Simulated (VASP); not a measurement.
# AlInAsP (an interface model) in VASP: further runs

The runs below take AlInAsP (an interface model) through single point, with r2SCAN, PBEsol.

All numbers are computed with VASP 6.6.1; they aren't measurements. Logs are shortened: lines on timing, memory, paths and dates and some standing lists are left out, and cuts for length are marked.

## (1) The cell of the first run

The cell holds layers of an interface, 12 atoms: a = 4.156 Å, b = 4.156 Å, c = 19.831 Å, α = 90.00°, β = 90.00°, γ = 120.00°.

## (2) Single point, r2SCAN

The input, POSCAR:

```
AlInAsP
1.0
    2.9390050000     -2.9390050000      0.0000000000
    0.0000000000      2.9390050000     -2.9390050000
   11.4491970000     11.4491970000     11.4491970000
In Al P As
3 3 3 3
Direct
    0.0000000000      0.0000000000      0.0053690000
    0.3333330000      0.6666670000      0.1761180000
    0.6666670000      0.3333330000      0.3473780000
    0.0000000000      0.0000000000      0.5095650000
    0.3333330000      0.6666670000      0.6716730000
    0.6666670000      0.3333330000      0.8334700000
    0.0000000000      0.0000000000      0.1332450000
    0.3333330000      0.6666670000      0.3043320000
    0.6666670000      0.3333330000      0.4765660000
    0.0000000000      0.0000000000      0.6337050000
    0.3333330000      0.6666670000      0.7958190000
    0.6666670000      0.3333330000      0.9566730000
```

The input, INCAR.step1:

```
SYSTEM = AlInAsP
PREC = Accurate
ENCUT = 440
ISMEAR = -1
SIGMA = 0.05
LREAL = .FALSE.
LASPH = .TRUE.
NELM = 120
NBANDS = 51
GGA = PE
ALGO = Normal
EDIFF = 1E-5
LWAVE = .TRUE.
LCHARG = .FALSE.
GGA_COMPAT = .FALSE.
```

The input, INCAR.step2:

```
SYSTEM = AlInAsP
PREC = Accurate
ENCUT = 440
EDIFF = 1E-6
ISMEAR = -1
SIGMA = 0.05
LREAL = .FALSE.
LASPH = .TRUE.
NELM = 120
ALGO = Normal
ISIF = 2
LWAVE = .FALSE.
LCHARG = .TRUE.
METAGGA = R2SCAN
LMIXTAU = .TRUE.
LELF = .TRUE.
LVHAR = .TRUE.
NBANDS = 51
ISTART = 1
GGA_COMPAT = .FALSE.
```

The input, KPOINTS:

```
Automatic mesh
0
G
  4 4 1
  0 0 0
```

Potentials or basis: VASP PAW PBE potentials, release 64 (In_d, Al, P, As).

Run with:

```
cat potpaw_PBE.64/In_d/POTCAR potpaw_PBE.64/Al/POTCAR potpaw_PBE.64/P/POTCAR potpaw_PBE.64/As/POTCAR > POTCAR
cp INCAR.step1 INCAR
mpirun -np 1 vasp_std > vasp.out
cp INCAR.step2 INCAR
mpirun -np 1 vasp_std > vasp.out
```

OUTCAR:

```text
SYSTEM = AlInAsP
   PREC = Accurate
   ENCUT = 440
   EDIFF = 1E-6
   ISMEAR = -1
   LREAL = .FALSE.
   LASPH = .TRUE.
   NELM = 120
   ISIF = 2
   METAGGA = R2SCAN
   ISTART = 1

 ion  position               nearest neighbor table
   1  0.000  0.000  0.005-   7 2.54  12 2.59  12 2.59  12 2.59
   2  0.333  0.667  0.176-   8 2.54   7 2.55   7 2.55   7 2.55
   3  0.667  0.333  0.347-   8 2.55   8 2.55   8 2.55   9 2.56
   4  0.000  0.000  0.510-  10 2.46   9 2.49   9 2.49   9 2.49
   5  0.333  0.667  0.672-  11 2.46  10 2.52  10 2.52  10 2.52
   6  0.667  0.333  0.833-  12 2.44  11 2.51  11 2.51  11 2.51
   7  0.000  0.000  0.133-   1 2.54   2 2.55   2 2.55   2 2.55
   8  0.333  0.667  0.304-   2 2.54   3 2.55   3 2.55   3 2.55
   9  0.667  0.333  0.477-   4 2.49   4 2.49   4 2.49   3 2.56
  10  0.000  0.000  0.634-   4 2.46   5 2.52   5 2.52   5 2.52
  11  0.333  0.667  0.796-   5 2.46   6 2.51   6 2.51   6 2.51
  12  0.667  0.333  0.957-   6 2.44   1 2.59   1 2.59   1 2.59

  LATTYP: Found a hexagonal cell.
 ALAT       =     4.1563807309
 C/A-ratio  =     4.7711199223

  Lattice vectors:

 A1 = (   2.9390050000,  -2.9390050000,   0.0000000000)
 A2 = (   0.0000000000,   2.9390050000,  -2.9390050000)
 A3 = (  11.4491970000,  11.4491970000,  11.4491970000)

Analysis of symmetry for initial positions (statically):
=====================================================================
 Subroutine PRICEL returns:
 Original cell was already a primitive cell.

 Routine SETGRP: Setting up the symmetry group for a
 hexagonal supercell.

 Subroutine GETGRP returns: Found  6 space group operations
 (whereof  6 operations were pure point group operations)
 out of a pool of 24 trial point group operations.

The static configuration has the point symmetry C_3v.

Analysis of symmetry for dynamics (positions and initial velocities):
=====================================================================
 Subroutine PRICEL returns:
 Original cell was already a primitive cell.

 Routine SETGRP: Setting up the symmetry group for a
 hexagonal supercell.

 Subroutine GETGRP returns: Found  6 space group operations
 (whereof  6 operations were pure point group operations)
 out of a pool of 24 trial point group operations.

The dynamic configuration has the point symmetry C_3v.

 Subroutine INISYM returns: Found  6 space group operations
 (whereof  6 operations are pure point group operations),
 and found     1 'primitive' translations

----------------------------------------------------------------------------------------

                                     Primitive cell

  volume of cell :     296.6859

  direct lattice vectors                    reciprocal lattice vectors
     2.939005000 -2.939005000  0.000000000     0.226834138 -0.113417069 -0.113417069
     0.000000000  2.939005000 -2.939005000     0.113417069  0.113417069 -0.226834138
    11.449197000 11.449197000 11.449197000     0.029114123  0.029114123  0.029114123

  length of vectors
     4.156380731  4.156380731 19.830590910     0.277813948  0.277813948  0.050427141

  position of ions in fractional coordinates (direct lattice)
     0.000000000  0.000000000  0.005369000
     0.333333000  0.666667000  0.176118000
     0.666667000  0.333333000  0.347378000
     0.000000000  0.000000000  0.509565000
     0.333333000  0.666667000  0.671673000
     0.666667000  0.333333000  0.833470000
     0.000000000  0.000000000  0.133245000
     0.333333000  0.666667000  0.304332000
     0.666667000  0.333333000  0.476566000
     0.000000000  0.000000000  0.633705000
     0.333333000  0.666667000  0.795819000
     0.666667000  0.333333000  0.956673000

  ion indices of the primitive-cell ions
   primitive index   ion index
                 1           1
                 2           2
                 3           3
                 4           4
                 5           5
                 6           6
                 7           7
                 8           8
                 9           9
                10          10
                11          11
                12          12

----------------------------------------------------------------------------------------

 KPOINTS: Automatic mesh

Automatic generation of k-mesh.
 Grid dimensions read from file:
 generate k-points for:    4    4    1

 Generating k-lattice:

  Cartesian coordinates                     Fractional coordinates (reciprocal lattice)
     0.056708535 -0.028354267 -0.028354267     0.250000000  0.000000000  0.000000000
     0.028354267  0.028354267 -0.056708535     0.000000000  0.250000000  0.000000000
     0.029114123  0.029114123  0.029114123     0.000000000  0.000000000  1.000000000

  Length of vectors
     0.069453487  0.069453487  0.050427141

  Shift w.r.t. Gamma in fractional coordinates (k-lattice)
     0.000000000  0.000000000  0.000000000

 Subroutine IBZKPT returns following result:
 ===========================================

 Found      4 irreducible k-points:

 Following reciprocal coordinates:
            Coordinates               Weight
  0.000000  0.000000  0.000000      1.000000
  0.250000  0.000000  0.000000      6.000000
  0.500000  0.000000  0.000000      3.000000
  0.250000  0.250000  0.000000      6.000000
   k-points           NKPTS =      4   k-points in BZ     NKDIM =      4   number of bands    NBANDS=     51
   number of dos      NEDOS =    301   number of ions     NIONS =     12
   total plane-waves  NPLWV = 109760
   dimension x,y,z NGX =    28 NGY =   28 NGZ =  140
   dimension x,y,z NGXF=    56 NGYF=   56 NGZF=  280
   ions per type =               3   3   3   3
   NGX,Y,Z   is equivalent  to a cutoff of  11.20, 11.20, 11.74 a.u.
   NGXF,Y,Z  is equivalent  to a cutoff of  22.40, 22.40, 23.47 a.u.
 SYSTEM =  AlInAsP
   PREC   = accura    normal or accurate (medium, high low for compatibility)
   ISTART =      1    job   : 0-new  1-cont  2-samecut
   ICHARG =      0    charge: 1-file 2-atom 10-const
   ISPIN  =      1    spin polarized calculation?
   LNONCOLLINEAR =      F non collinear calculations
   LSORBIT =      F    spin-orbit coupling
   LASPH  =      T    aspherical Exc in radial PAW
   ENCUT  =  440.0 eV  32.34 Ry    5.69 a.u.   7.11  7.11 33.92*2*pi/ulx,y,z
   NELM   =    120;   NELMIN=  2; NELMDL=  0     # of ELM steps
   EDIFF  = 0.1E-05   stopping-criterion for ELM
   LREAL  =      F    real-space projection
   EDIFFG = 0.1E-04   stopping-criterion for IOM
   NSW    =      0    number of steps for IOM
   IBRION =     -1    ionic relax: 0-MD 1-quasi-New 2-CG
   NFREE  =      0    steps in history (QN), initial steepest desc. (CG)
   ISIF   =      2    stress and relaxation
   ISYM   =      2    0-nonsym 1-usesym 2-fastsym
   POTIM  = 0.5000    time-step for ionic-motion
   TEBEG  =    0.0;   TEEND  =   0.0 temperature during run
   PSTRESS=    0.0 pullay stress
   NELECT =      78.0000    total number of electrons
   NUPDOWN=      -1.0000    fix difference up-down
   EMIN   =  10.00;   EMAX   =-10.00  energy-range for DOS
   EFERMI =   0.00;   METHOD = LEGACY
   ISMEAR =    -1;   SIGMA  =   0.05  broadening in eV -4-tet -1-fermi 0-gaus
   EFERMI_NEDOS =   21; number of points for ismear=-14 and -15
   IALGO  =     38    algorithm
   IMIX   =      4    mixing-type and parameters
     AMIX     =   0.40;   BMIX     =  1.00
     AMIX_MAG =   1.60;   BMIX_MAG =  1.00
  volume/ion in A,a.u.               =      24.72       166.84
  Fermi-wavevector in a.u.,A,eV,Ry     =   1.048755  1.981860 14.964873  1.099887
  Thomas-Fermi vector in A             =   2.183690
   LORBIT       =      0    0 simple, 1 ext, 2 COOP (PROOUT), +10 PAW based schemes
   METAGGA = R2SCAN    functional components
   LHFCALC =     F    Hartree Fock is set to
   AEXX    =    0.0000 exact exchange contribution
   IVDW    =     0    specifies the selected vdW correction
   LEPSILON=     F    determine dielectric tensor
   LRPA    =     F    only Hartree local field effects (RPA)
 non-spin polarized calculation
  energy-cutoff  :      440.00
  volume of cell :      296.69
 maximum number of plane-waves:      6228
   NGX = 15   NGY = 15   NGZ = 67

 number of electron      77.9999997 magnetization

 Free energy of the ion-electron system (eV)
  ---------------------------------------------------
  ext. energy  EPLUGINS =         0.00000000
  ---------------------------------------------------
  free energy    TOTEN  =      -164.48673105 eV

  energy without entropy =     -164.48673036  energy(sigma->0) =     -164.48673070

 E-fermi :   5.0225     XC(G=0):  -9.5321

 val. band max:        4.3652646231   @ k =   0.0000   0.0000   0.0000
 cond. band min:       5.6508216723   @ k =   0.0000   0.0000   0.0000
 fundamental gap:      1.2855570492
 Fermi energy:         5.0225407457

 k-point     1 :       0.0000    0.0000    0.0000
  band No.  band energies     occupation
      1     -10.5615      2.00000
      2     -10.4998      2.00000
      3     -10.4482      2.00000
      4     -10.4482      2.00000
      5     -10.4247      2.00000
      6     -10.4247      2.00000
[... 43 lines left out ...]
     50       8.7204      0.00000
     51       8.8895      0.00000

 k-point     2 :       0.2500    0.0000    0.0000
  band No.  band energies     occupation
      1     -10.5940      2.00000
      2     -10.5418      2.00000
      3     -10.4563      2.00000
      4     -10.4271      2.00000
      5     -10.4212      2.00000
      6     -10.4053      2.00000
[... 43 lines left out ...]
     50       9.2286      0.00000
     51       9.4896      0.00000

 k-point     3 :       0.5000    0.0000    0.0000
  band No.  band energies     occupation
      1     -10.6352      2.00000
      2     -10.5908      2.00000
      3     -10.4815      2.00000
      4     -10.4414      2.00000
      5     -10.4010      2.00000
      6     -10.3834      2.00000
[... 43 lines left out ...]
     50       9.1572      0.00000
     51       9.1882      0.00000

 k-point     4 :       0.2500    0.2500    0.0000
  band No.  band energies     occupation
      1     -10.6171      2.00000
      2     -10.5857      2.00000
      3     -10.4713      2.00000
      4     -10.4409      2.00000
      5     -10.4011      2.00000
      6     -10.3904      2.00000
[... 43 lines left out ...]
     50       9.4324      0.00000
     51       9.6611      0.00000

------------------------ aborting loop because EDIFF is reached ----------------------------------------

  FORCE on cell =-STRESS in cart. coord.  units (eV):
  Direction    XX          YY          ZZ          XY          YZ          ZX
  --------------------------------------------------------------------------------------
  -------------------------------------------------------------------------------------
  Total       -2.1799320     -2.1799320     -2.1799320      1.4017539      1.4017539      1.4017539
  in kB      -11.7721721    -11.7721721    -11.7721721      7.5698179      7.5698179      7.5698179
  external PRESSURE =     -11.7721721 kB  Pullay stress =       0.0000000 kB

 VOLUME and BASIS-vectors are now :
 -----------------------------------------------------------------------------
  energy-cutoff  :      440.00
  volume of cell :      296.69
      direct lattice vectors                 reciprocal lattice vectors
     2.939005000 -2.939005000  0.000000000     0.226834138 -0.113417069 -0.113417069
     0.000000000  2.939005000 -2.939005000     0.113417069  0.113417069 -0.226834138
    11.449197000 11.449197000 11.449197000     0.029114123  0.029114123  0.029114123

 POSITION                                       TOTAL-FORCE (eV/Angst)
 -----------------------------------------------------------------------------------
      0.06147      0.06147      0.06147        -0.004976     -0.004976     -0.004976
      2.99608      2.99608      0.05707        -0.000394     -0.000394     -0.000394
      5.93654      2.99753      2.99753         0.004664      0.004664      0.004664
      5.83411      5.83411      5.83411         0.031498      0.031498      0.031498
      8.66978      8.66979      5.73078         0.021154      0.021154      0.021154
     11.50190      8.56289      8.56289         0.027468      0.027468      0.027468
      1.52555      1.52555      1.52555         0.000401      0.000401      0.000401
      4.46402      4.46403      1.52502        -0.006209     -0.006209     -0.006209
      7.41564      4.47663      4.47663         0.017779      0.017779      0.017779
      7.25541      7.25541      7.25541        -0.017152     -0.017152     -0.017152
     10.09116     10.09116      7.15215        -0.014750     -0.014750     -0.014750
     12.91248      9.97347      9.97347        -0.059480     -0.059480     -0.059480
 -----------------------------------------------------------------------------------
    total drift:                               -0.002287     -0.002275     -0.002287

  FREE ENERGIE OF THE ION-ELECTRON SYSTEM (eV)
  ---------------------------------------------------
  free  energy   TOTEN  =      -164.4867310502 eV

  energy  without entropy=     -164.4867303551  energy(sigma->0) =     -164.48673070
```

It took 11 min on 1 thread of AMD EPYC 7R13, shared host; peak memory 0.35 GiB.

What came out:

```
Free energy            : -164.4867 eV
Pressure               : -1.2 GPa
Largest force          : 0.103 eV/Å
Band gap on the k mesh : 1.29 eV
```

Forces in eV/Å, atoms in the order of the input:
```
In  -0.005 -0.005 -0.005
In   0.000  0.000  0.000
In   0.005  0.005  0.005
Al   0.031  0.031  0.031
Al   0.021  0.021  0.021
Al   0.027  0.027  0.027
P    0.000  0.000  0.000
P   -0.006 -0.006 -0.006
P    0.018  0.018  0.018
As  -0.017 -0.017 -0.017
As  -0.015 -0.015 -0.015
As  -0.059 -0.059 -0.059
```

Stress tensor (GPa, compression positive):
```
-1.18  0.76  0.76
 0.76 -1.18  0.76
 0.76  0.76 -1.18
```

Caveat: the k points lie up to 0.44 Å⁻¹ apart; the PAW data sets were made with another functional, which shifts forces and pressure a little; spin-orbit coupling is left out, which moves the levels of the heavy elements.

## (3) Single point, PBEsol

This run uses another cell than the first one, of 24.62 Å³/atom.

The input, INCAR:

```
ALGO = Normal ; EDIFF = 1E-6
ENCUT = 400 ; GGA = PS
GGA_COMPAT = F ; ISIF = 2
ISMEAR = -1 ; LASPH = T
LCHARG = F ; LREAL = F
LWAVE = F ; NBANDS = 51
NELM = 120 ; PREC = Accurate
SIGMA = 0.05
```

The input, KPOINTS:

```
k-points
0
Gamma
  6 6 2
```

The input, POSCAR:

```
AlInAsP
1.0
    2.9390050000     -2.9390050000      0.0000000000
    0.0000000000      2.9390050000     -2.9390050000
   11.3991750000     11.3991750000     11.3991750000
In Al P As
3 3 3 3
Direct
    0.0000000000      0.0000000000      0.0000000000
    0.3333330000      0.6666670000      0.1718840000
    0.6666670000      0.3333330000      0.3437680000
    0.0000000000      0.0000000000      0.5156520000
    0.3333330000      0.6666670000      0.6771010000
    0.6666670000      0.3333330000      0.8385510000
    0.0000000000      0.0000000000      0.1289130000
    0.3333330000      0.6666670000      0.3007970000
    0.6666670000      0.3333330000      0.4726810000
    0.0000000000      0.0000000000      0.6367390000
    0.3333330000      0.6666670000      0.7981880000
    0.6666670000      0.3333330000      0.9596380000
```

Potentials or basis: VASP PAW PBE potentials, release 64 (In_d, Al, P, As).

Run with:

```
cat potpaw_PBE.64/In_d/POTCAR potpaw_PBE.64/Al/POTCAR potpaw_PBE.64/P/POTCAR potpaw_PBE.64/As/POTCAR > POTCAR
mpirun -np 1 vasp_std > vasp.out
```

Wall time 6.5 min (1 thread of AMD EPYC 7R13, shared host); peak memory 0.36 GiB.

Results (log left out):

```yaml
Free_energy: -57.2327 eV
Pressure: -0.8 GPa
Largest_force: 1.404 eV/Å
Band_gap_on_the_k_mesh: 0.90 eV
```

Forces on the atoms (eV/Å):
```
In   0.506  0.506  0.506
In   0.049  0.049  0.049
In   0.037  0.037  0.037
Al  -0.811 -0.811 -0.811
Al  -0.392 -0.392 -0.392
Al  -0.361 -0.361 -0.361
P   -0.018 -0.018 -0.018
P   -0.041 -0.041 -0.041
P    0.514  0.514  0.514
As   0.359  0.359  0.359
As   0.384  0.384  0.384
As  -0.226 -0.226 -0.226
```

Stress tensor (GPa, compression positive):
```
-0.84  1.27  1.27
 1.27 -0.84  1.27
 1.27  1.27 -0.84
```

Levels at points of the mesh, in eV from the valence-band top:
```
           k point  band 36  band 37  band 38  band 39  band 40  band 41  band 42  band 43
(0.00, 0.00, 0.00)    -0.35    -0.02     0.00     0.00     0.90     1.25     1.53     1.64
(0.50, 0.00, 0.00)    -1.40    -1.35    -0.91    -0.88     1.29     1.61     1.92     1.99
(0.00, 0.00, 0.50)    -0.26    -0.26    -0.02    -0.02     1.21     1.39     1.52     1.59
(0.50, 0.00, 0.50)    -1.47    -1.30    -1.12    -0.95     1.34     1.78     2.03     2.16
```

Caveat: the PAW data sets were made with another functional, which shifts forces and pressure a little; spin-orbit coupling is left out, which moves the levels of the heavy elements.
